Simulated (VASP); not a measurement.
# MnO (Fm-3m) in VASP: notebook

MnO is run at these levels: PBE-based global hybrid with 35 % exact exchange, PBE-based screened hybrid with 40 % exact exchange, PBE; tasks: single point.

All numbers are computed with VASP 6.6.1; they aren't measurements. Logs are shortened: lines on timing, memory, paths and dates and some standing lists are left out, and cuts for length are marked.

## 1. The cell of the first run

It takes space group Fm-3m (No. 225, cubic). The conventional cell has a = 4.444 Å, b = 4.444 Å, c = 4.444 Å, α = 90.00°, β = 90.00°, γ = 90.00°. Mn (site symmetry m-3m) has 6 O at 2.22 Å within 2.9 Å. Within 2.9 Å of O (site symmetry m-3m) lie 6 Mn at 2.22 Å.

## 2. Single point, PBE-based global hybrid with 35 % exact exchange, collinear spin, ferromagnetic start

POSCAR reads:

```
MnO
1.0
    0.0000000000      2.2220003343      2.2220003343
    2.2220003343      0.0000000000      2.2220003343
    2.2220003343      2.2220003343      0.0000000000
Mn O
1 1
Direct
    0.0000000000      0.0000000000      0.0000000000
    0.5000000000      0.5000000000      0.5000000000
```

INCAR.step1 reads:

```
SYSTEM = MnO
ALGO     = Normal         ! electronic algorithm
EDIFF    = 1E-5           ! SCF threshold, eV
ENCUT    = 520            ! plane-wave cutoff, eV
GGA      = PE             ! functional
ISIF     = 2              ! what is computed and relaxed
ISMEAR   = 0              ! smearing method
ISPIN    = 2              ! spin polarisation
KPAR     = 4            
LASPH    = .TRUE.         ! aspherical terms in the spheres
LCHARG   = .FALSE.        ! write CHGCAR
LMAXMIX  = 4              ! l up to which the mixer works
LORBIT   = 11             ! projections on sites
LREAL    = .FALSE.        ! projectors in reciprocal space
LWAVE    = .TRUE.         ! write WAVECAR
MAGMOM   = 4.7 0          ! initial moments
NBANDS   = 20             ! bands
NELM     = 150            ! most SCF steps
PREC     = Accurate       ! precision mode
SIGMA    = 0.05           ! smearing width, eV
```

INCAR.step2 reads:

```
SYSTEM = MnO
AEXX     = 0.35           ! exact-exchange fraction
ALGO     = Normal         ! electronic algorithm
EDIFF    = 1E-6           ! SCF threshold, eV
ENCUT    = 520            ! plane-wave cutoff, eV
GGA      = PE             ! functional
ISIF     = 2              ! what is computed and relaxed
ISMEAR   = 0              ! smearing method
ISPIN    = 2              ! spin polarisation
ISTART   = 1            
KPAR     = 4            
LASPH    = .TRUE.         ! aspherical terms in the spheres
LCHARG   = .FALSE.        ! write CHGCAR
LHFCALC  = .TRUE.         ! exact exchange
LMAXMIX  = 4              ! l up to which the mixer works
LORBIT   = 11             ! projections on sites
LREAL    = .FALSE.        ! projectors in reciprocal space
LWAVE    = .FALSE.        ! write WAVECAR
MAGMOM   = 4.7 0          ! initial moments
NBANDS   = 20             ! bands
NELM     = 150            ! most SCF steps
PREC     = Accurate       ! precision mode
PRECFOCK = Normal       
SIGMA    = 0.05           ! smearing width, eV
```

KPOINTS reads:

```
k-points
0
G
  8 8 8
  0 0 0
```

Potentials or basis: VASP PAW PBE potentials, release 64 (Mn_pv, O).

On the command line:

```console
> cat potpaw_PBE.64/Mn_pv/POTCAR potpaw_PBE.64/O/POTCAR > POTCAR
> cp INCAR.step1 INCAR
> mpirun -np 4 vasp_std > vasp.out
> cp INCAR.step2 INCAR
> mpirun -np 4 vasp_std > vasp.out
```

OUTCAR:

```text
SYSTEM = MnO
   AEXX = 0.35
   EDIFF = 1E-6
   ENCUT = 520
   GGA = PE
   ISIF = 2
   ISMEAR = 0
   ISPIN = 2
   ISTART = 1
   LASPH = .TRUE.
   LHFCALC = .TRUE.
   LORBIT = 11
   LREAL = .FALSE.
   NELM = 150
   PREC = Accurate
   PRECFOCK = Normal

 ion  position               nearest neighbor table
   1  0.000  0.000  0.000-   2 2.22   2 2.22   2 2.22   2 2.22   2 2.22   2 2.22
   2  0.500  0.500  0.500-   1 2.22   1 2.22   1 2.22   1 2.22   1 2.22   1 2.22

  LATTYP: Found a face centered cubic cell.
 ALAT       =     4.4440006686

  Lattice vectors:

 A1 = (   0.0000000000,   2.2220003343,   2.2220003343)
 A2 = (   2.2220003343,   0.0000000000,   2.2220003343)
 A3 = (   2.2220003343,   2.2220003343,   0.0000000000)

Analysis of symmetry for initial positions (statically):
=====================================================================
 Subroutine PRICEL returns:
 Original cell was already a primitive cell.

 Routine SETGRP: Setting up the symmetry group for a
 face centered cubic supercell.

 Subroutine GETGRP returns: Found 48 space group operations
 (whereof 48 operations were pure point group operations)
 out of a pool of 48 trial point group operations.

The static configuration has the point symmetry O_h .

Analysis of symmetry for dynamics (positions and initial velocities):
=====================================================================
 Subroutine PRICEL returns:
 Original cell was already a primitive cell.

 Routine SETGRP: Setting up the symmetry group for a
 face centered cubic supercell.

 Subroutine GETGRP returns: Found 48 space group operations
 (whereof 48 operations were pure point group operations)
 out of a pool of 48 trial point group operations.

The dynamic configuration has the point symmetry O_h .

Analysis of structural, dynamic, and magnetic symmetry:
=====================================================================
 Subroutine PRICEL returns:
 Original cell was already a primitive cell.

 Routine SETGRP: Setting up the symmetry group for a
 face centered cubic supercell.

 Subroutine GETGRP returns: Found 48 space group operations
 (whereof 48 operations were pure point group operations)
 out of a pool of 48 trial point group operations.

The overall configuration has the point symmetry O_h .

 Subroutine INISYM returns: Found 48 space group operations
 (whereof 48 operations are pure point group operations),
 and found     1 'primitive' translations

----------------------------------------------------------------------------------------

                                     Primitive cell

  volume of cell :      21.9413

  direct lattice vectors                    reciprocal lattice vectors
     0.000000000  2.222000334  2.222000334    -0.225022468  0.225022468  0.225022468
     2.222000334  0.000000000  2.222000334     0.225022468 -0.225022468  0.225022468
     2.222000334  2.222000334  0.000000000     0.225022468  0.225022468 -0.225022468

  length of vectors
     3.142383008  3.142383008  3.142383008     0.389750348  0.389750348  0.389750348

  position of ions in fractional coordinates (direct lattice)
     0.000000000  0.000000000  0.000000000
     0.500000000  0.500000000  0.500000000

  ion indices of the primitive-cell ions
   primitive index   ion index
                 1           1
                 2           2

----------------------------------------------------------------------------------------

 KPOINTS: k-points

Automatic generation of k-mesh.
 Grid dimensions read from file:
 generate k-points for:    8    8    8

 Generating k-lattice:

  Cartesian coordinates                     Fractional coordinates (reciprocal lattice)
    -0.028127809  0.028127809  0.028127809     0.125000000  0.000000000  0.000000000
     0.028127809 -0.028127809  0.028127809     0.000000000  0.125000000  0.000000000
     0.028127809  0.028127809 -0.028127809     0.000000000  0.000000000  0.125000000

  Length of vectors
     0.048718794  0.048718794  0.048718794

  Shift w.r.t. Gamma in fractional coordinates (k-lattice)
     0.000000000  0.000000000  0.000000000

 Subroutine IBZKPT returns following result:
 ===========================================

 Found     29 irreducible k-points:

 Following reciprocal coordinates:
            Coordinates               Weight
  0.000000  0.000000  0.000000      1.000000
  0.125000  0.000000  0.000000      8.000000
  0.250000  0.000000  0.000000      8.000000
  0.375000  0.000000  0.000000      8.000000
  0.500000  0.000000  0.000000      4.000000
  0.125000  0.125000  0.000000      6.000000
[... 16 lines left out ...]
  0.500000  0.250000  0.125000     48.000000
 -0.375000  0.250000  0.125000     24.000000
 [... further k-points ...]
   k-points           NKPTS =     29   k-points in BZ     NKDIM =    512   number of bands    NBANDS=     20
   number of dos      NEDOS =    301   number of ions     NIONS =      2
   total plane-waves  NPLWV =  13824
[... 34 lines left out ...]
     AMIX     =   0.40;   BMIX     =  1.00
     AMIX_MAG =   1.60;   BMIX_MAG =  1.00
  volume/ion in A,a.u.               =      10.97        74.03
  Fermi-wavevector in a.u.,A,eV,Ry     =   1.560409  2.948746 33.128523  2.434878
  Thomas-Fermi vector in A             =   2.663626
   LORBIT       =     11    0 simple, 1 ext, 2 COOP (PROOUT), +10 PAW based schemes
   GGA     = PE    functional components
   LHFCALC =     T    Hartree Fock is set to
   PRECFOCK=normal    Normal, Fast or Accurate (Low or Medium for compatibility)
   ENCUT4O =  -1.0   cutoff for four orbital integrals eV
   NKREDX  =     1    reduce k-point grid by
   NKREDY  =     1    reduce k-point grid by
   NKREDZ  =     1    reduce k-point grid by
   AEXX    =    0.3500 exact exchange contribution
   HFSCREEN=    0.0000 screening length (either q_TF or 0.3 A-1)
   HFSCREENC=   0.0000 screening length for correlation (either q_TF or 0.3 A-1)
   ENCUTFOCK=  -1.0 apply spherical cutoff to Coloumb kernel
   IVDW    =     0    specifies the selected vdW correction
   LEPSILON=     F    determine dielectric tensor
   LRPA    =     F    only Hartree local field effects (RPA)
 spin polarized calculation
 Gauss-broadening in eV      SIGMA  =   0.05
  energy-cutoff  :      520.00
  volume of cell :       21.94
 maximum number of plane-waves:       609
  NGX = 18; NGY = 18; NGZ = 18

 number of electron      18.9999992 magnetization       5.0017889

 Free energy of the ion-electron system (eV)
  ---------------------------------------------------
  ext. energy  EPLUGINS =         0.00000000
  ---------------------------------------------------
  free energy    TOTEN  =       -29.21563817 eV

  energy without entropy =      -29.21563817  energy(sigma->0) =      -29.21563817

 E-fermi :   5.3729     XC(G=0):  -8.2460

 val. band max:        5.0596497982   @ k =   0.5000   0.0000   0.0000
 cond. band min:       8.1575726946   @ k =   0.0000   0.0000   0.0000
 fundamental gap:      3.0979228964
 Fermi energy:         5.3728910709

 spin component 1

 k-point     1 :       0.0000    0.0000    0.0000
  band No.  band energies     occupation
      1     -49.8920      1.00000
      2     -49.8920      1.00000
      3     -49.8920      1.00000
      4     -16.9547      1.00000
      5       0.7636      1.00000
      6       0.7636      1.00000
[... 12 lines left out ...]
     19      29.6720      0.00000
     20      29.6720      0.00000
[... 507 lines left out ...]
 k-point    24 :      -0.3750    0.2500    0.1250
  band No.  band energies     occupation
      1     -49.9513      1.00000
      2     -49.9188      1.00000
      3     -49.9073      1.00000
      4     -15.8670      1.00000
      5      -2.7906      1.00000
      6      -1.6146      1.00000
[... 12 lines left out ...]
     19      33.2672      0.00000
     20      34.3797      0.00000

 [... further k-points ...]

 spin component 2

 k-point     1 :       0.0000    0.0000    0.0000
  band No.  band energies     occupation
      1     -42.3118      1.00000
      2     -42.3118      1.00000
      3     -42.3118      1.00000
      4     -16.3407      1.00000
      5       2.4540      1.00000
      6       2.4540      1.00000
[... 12 lines left out ...]
     19      31.9368      0.00000
     20      31.9368      0.00000
[... 507 lines left out ...]
 k-point    24 :      -0.3750    0.2500    0.1250
  band No.  band energies     occupation
      1     -42.3955      1.00000
      2     -42.3472      1.00000
      3     -42.3300      1.00000
      4     -15.2205      1.00000
      5      -1.4267      1.00000
      6       0.3070      1.00000
[... 12 lines left out ...]
     19      34.7578      0.00000
     20      35.1277      0.00000

 [... further k-points ...]
[... 5 lines left out ...]
  --------------------------------------------------------------------------------------
  -------------------------------------------------------------------------------------
  Total        0.0721433      0.0721433      0.0721433     -0.0000000      0.0000000     -0.0000000
  in kB        5.2679830      5.2679830      5.2679830     -0.0000000      0.0000000     -0.0000000
  external PRESSURE =       5.2679830 kB  Pullay stress =       0.0000000 kB

 VOLUME and BASIS-vectors are now :
 -----------------------------------------------------------------------------
  energy-cutoff  :      520.00
  volume of cell :       21.94
      direct lattice vectors                 reciprocal lattice vectors
     0.000000000  2.222000334  2.222000334    -0.225022468  0.225022468  0.225022468
     2.222000334  0.000000000  2.222000334     0.225022468 -0.225022468  0.225022468
     2.222000334  2.222000334  0.000000000     0.225022468  0.225022468 -0.225022468

 POSITION                                       TOTAL-FORCE (eV/Angst)
 -----------------------------------------------------------------------------------
      0.00000      0.00000      0.00000        -0.000000      0.000000     -0.000000
      2.22200      2.22200      2.22200         0.000000      0.000000      0.000000
 -----------------------------------------------------------------------------------
    total drift:                               -0.000000      0.000000      0.000000

  FREE ENERGIE OF THE ION-ELECTRON SYSTEM (eV)
  ---------------------------------------------------
  free  energy   TOTEN  =       -29.2156381734 eV

  energy  without entropy=      -29.2156381734  energy(sigma->0) =      -29.21563817

 total charge

# of ion       s       p       d       tot
------------------------------------------
    1        0.194   6.175   4.947  11.316
    2        1.557   3.502   0.000   5.058
--------------------------------------------------
tot          1.751   9.677   4.947  16.375

 magnetization (x)

# of ion       s       p       d       tot
------------------------------------------
    1        0.023   0.017   4.572   4.611
    2        0.025   0.163   0.000   0.188
--------------------------------------------------
tot          0.047   0.179   4.572   4.799
```

It took 89 min on 4 MPI ranks of Intel Xeon Platinum 8375C at 2.90GHz (Ice Lake), shared host; peak memory 0.18 GiB.

What came out:

```yaml
Free_energy: -29.2156 eV
Pressure: 0.5 GPa
Band_gap_on_the_k_mesh: 3.10 eV (least direct gap 5.70 eV)
Net_moment: 5.00 μB per cell
Site_moments: Mn +4.61; O +0.19 μB
Valence_electrons_inside_the_program's_atomic_spheres: Mn 11.32; O 5.06
```

Caveat: the PAW data sets were made with another functional, which shifts forces and pressure a little; a cell with one magnetic atom can't hold antiferromagnetic order, which such compounds often take. A k mesh can miss the band edges.

## 3. Single point, PBE-based screened hybrid with 40 % exact exchange, collinear spin, ferromagnetic start

POSCAR is that of step 2.

INCAR.step1 reads:

```
ALGO = Normal ; EDIFF = 1E-5
ENCUT = 520 ; GGA = PE
ISIF = 2 ; ISMEAR = 0
ISPIN = 2 ; KPAR = 4
LASPH = T ; LCHARG = F
LMAXMIX = 4 ; LORBIT = 11
LREAL = F ; LWAVE = T
MAGMOM = 4.7 0 ; NBANDS = 20
NELM = 150 ; PREC = Accurate
SIGMA = 0.05
```

INCAR.step2 reads:

```
AEXX = 0.4 ; ALGO = Normal
EDIFF = 1E-6 ; ENCUT = 520
GGA = PE ; HFSCREEN = 0.20787
ISIF = 2 ; ISMEAR = 0
ISPIN = 2 ; ISTART = 1
KPAR = 4 ; LASPH = T
LCHARG = F ; LHFCALC = T
LMAXMIX = 4 ; LORBIT = 11
LREAL = F ; LWAVE = F
MAGMOM = 4.7 0 ; NBANDS = 20
NELM = 150 ; PREC = Accurate
PRECFOCK = Normal ; SIGMA = 0.05
```

KPOINTS reads:

```
k-points
0
Gamma
  8 8 8
```

Potentials or basis: VASP PAW PBE potentials, release 64 (Mn_pv, O).

On the command line:

```console
> cat potpaw_PBE.64/Mn_pv/POTCAR potpaw_PBE.64/O/POTCAR > POTCAR
> cp INCAR.step1 INCAR
> mpirun -np 4 vasp_std > vasp.out
> cp INCAR.step2 INCAR
> mpirun -np 4 vasp_std > vasp.out
```

It took 1.6 h on 4 MPI ranks of Intel Xeon Platinum 8259CL at 2.50GHz (Skylake/Cascade Lake), shared host; peak memory 0.27 GiB.

The run converged. Its results:

```yaml
Free_energy: -28.3367 eV
Pressure: -0.1 GPa
Band_gap_on_the_k_mesh: 2.49 eV (least direct gap 5.02 eV)
Net_moment: 5.00 μB per cell
Site_moments: Mn +4.62; O +0.18 μB
Valence_electrons_inside_the_program's_atomic_spheres: Mn 11.31; O 5.07
```

Levels at points of the mesh, in eV from the valence-band top:
Spin up:
```tsv
k point	band 8	band 9	band 10	band 11	band 12	band 13	band 14	band 15	band 16	band 17
(0.00, 0.00, 0.00)	-4.11	-4.11	-3.25	-3.25	-3.25	2.49	17.24	19.81	19.81	19.81
(0.50, 0.00, 0.00)	-3.53	-3.53	-2.69	0.00	0.00	6.52	11.75	15.47	15.47	22.32
(0.50, 0.50, 0.00)	-4.47	-3.71	-3.26	-3.26	-3.26	8.52	11.65	13.34	17.87	17.87
```
Spin down:
| k point | band 5 | band 6 | band 7 | band 8 | band 9 | band 10 |
| --- | --- | --- | --- | --- | --- | --- |
| (0.00, 0.00, 0.00) | -2.53 | -2.53 | -2.53 | 3.95 | 6.06 | 6.06 |
| (0.50, 0.00, 0.00) | -7.09 | -3.99 | -3.99 | 7.48 | 7.66 | 7.93 |
| (0.50, 0.50, 0.00) | -6.16 | -3.72 | -3.72 | 3.59 | 7.82 | 7.86 |

Caveat: the PAW data sets were made with another functional, which shifts forces and pressure a little; a cell with one magnetic atom can't hold antiferromagnetic order, which such compounds often take. A k mesh can miss the band edges.

## 4. Single point, PBE, collinear spin, ferromagnetic start

INCAR reads:

```
SYSTEM = MnO
  PREC = Accurate
  ENCUT = 600
  EDIFF = 1E-6
  ISMEAR = 0
  SIGMA = 0.05
  LREAL = .FALSE.
  LASPH = .TRUE.
  NELM = 200
  ALGO = Normal
  ISIF = 2
  LWAVE = .FALSE.
  LCHARG = .TRUE.
  ISPIN = 2
  MAGMOM = 5 0
  LORBIT = 11
  LMAXMIX = 4
  GGA = PE
  LELF = .TRUE.
  LVHAR = .TRUE.
  NBANDS = 20
  GGA_COMPAT = .FALSE.
```

KPOINTS reads:

```
Automatic mesh
0
G
  8 8 8
  0 0 0
```

POSCAR is that of step 3.

On the command line:

```console
> cat potpaw_PBE.64/Mn_pv/POTCAR potpaw_PBE.64/O/POTCAR > POTCAR
> mpirun -np 1 vasp_std > vasp.out
```

It took 47 s on 1 thread of Intel Xeon (Emerald Rapids), shared host; peak memory 0.18 GiB.

It converged, with:

```
Free energy                                           : -16.4051 eV
Pressure                                              : 1.1 GPa
Net moment                                            : 4.82 μB per cell
Site moments                                          : Mn +4.37; O +0.21 μB
Valence electrons inside the program's atomic spheres : Mn 11.36; O 4.98
```

Levels at points of the mesh, in eV from the Fermi level:
Spin up:
```tsv
k point	band 10	band 11	band 12	band 13	band 14	band 15
(0.00, 0.00, 0.00)	-3.18	-2.65	-2.65	-0.48	14.00	16.38
(0.50, 0.00, 0.00)	-1.84	0.25	0.25	3.52	7.79	11.93
(0.50, 0.50, 0.00)	-2.01	-2.01	-1.88	5.07	7.87	10.45
```
Spin down:
```csv
k point,band 3,band 4,band 5,band 6,band 7,band 8,band 9,band 10,band 11,band 12
"(0.00, 0.00, 0.00)",-45.63,-19.77,-3.29,-3.29,-3.29,0.81,0.81,0.81,0.87,1.44
"(0.50, 0.00, 0.00)",-45.64,-18.81,-7.31,-4.79,-4.79,2.00,2.05,2.05,3.72,3.72
"(0.50, 0.50, 0.00)",-45.66,-18.84,-6.36,-4.27,-4.27,-0.76,2.03,2.23,2.48,2.48
```

Caveat: a cell with one magnetic atom can't hold antiferromagnetic order, which such compounds often take; semilocal functionals often make such compounds metallic where correlation or magnetic order opens a gap, which also shifts bond lengths. With open d or f shells a metallic result of PBE can be an artefact of self-interaction; +U or a hybrid may open a gap.

## 5. Overview

| level | cutoff (eV) | grid for exact exchange (PRECFOCK) | share of exact exchange | screening parameter | gap on the mesh (eV) | pressure (GPa) | moment (μB) |
| --- | --- | --- | --- | --- | --- | --- | --- |
| PBE-based global hybrid with 35 % exact exchange | 520 | Normal | 0.35 | - | 3.10 | 0.5 | 5.00 |
| PBE-based screened hybrid with 40 % exact exchange | 520 | Normal | 0.4 | 0.20787 1/Å | 2.49 | -0.1 | 5.00 |
| PBE | 600 | - | - | - | none | 1.1 | 4.82 |

Alike in all rows: task single point; potentials or basis VASP PAW PBE potentials, release 64 (Mn_pv, O); spin collinear, ferromagnetic start; cell as given; k mesh 8 × 8 × 8; smearing gaussian 0.05 eV.

On the cell as given the gap runs from zero (PBE) to 3.10 eV (PBE-based global hybrid with 35 % exact exchange). The pressure there spans -0.1 GPa (PBE-based screened hybrid with 40 % exact exchange) to 1.1 GPa (PBE); a positive pressure means that this level wants a larger cell, a negative one a smaller.

Caveats: a cell with one magnetic atom can't hold antiferromagnetic order, which such compounds often take; the PAW data sets were made with another functional, which shifts forces and pressure a little (at least some runs); semilocal functionals often make such compounds metallic where correlation or magnetic order opens a gap, which also shifts bond lengths (at least some runs).

Absolute energies hang on the potentials; compare differences alone.

The gap in the log of VASP goes by the Fermi energy; the results here count the filled bands.